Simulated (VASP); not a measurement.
Crystal: SnO.

```
CELL_PARAMETERS angstrom
3.13193 0.00000 0.00000
0.00000 3.13193 0.00000
0.00000 0.00000 3.13193
ATOMIC_POSITIONS crystal
Sn 0.00000 0.00000 0.00000
O 0.50000 0.50000 0.50000
```

Base run:

```yaml
Program: VASP 6.6.1
Functional: PBE-based screened hybrid with 40 % exact exchange
Potentials_or_basis: VASP PAW PBE potentials, release 64 (Sn_d, O)
Cutoff: 520 eV
k_mesh: 5 × 5 × 5
Occupations: fermi-dirac, width 0.05 eV
Spin: no spin polarisation
```

Its results: band gap on the k mesh 2.42 eV (least direct gap 2.89 eV); pressure -5.8 GPa.

Task: The run is repeated on the same cell with these changes: functional from PBE-based screened hybrid with 40 % exact exchange to PBE-based screened hybrid with 50 % exact exchange; share of exact exchange from 0.4 to 0.5. What comes out?

Result: Band gap on the k mesh 2.72 eV (least direct gap 3.20 eV); pressure -7.1 GPa.

Caveats: the cell stands under tension; the PAW data sets were made with another functional, which shifts forces and pressure a little; spin-orbit coupling is left out, which moves the levels of the heavy elements; an odd mesh through Γ misses points on the zone boundary, where band edges can lie.

Timing: of two timed runs behind this (inputs of 2 atoms), the shorter needed 4.6 min of wall time and the longer 5.5 min, on one MPI rank of Intel Xeon 6975P-C (Granite Rapids). Launch command: `mpirun -np 1 vasp_std > vasp.out`. The hosts were shared with other jobs, which can slow a run.
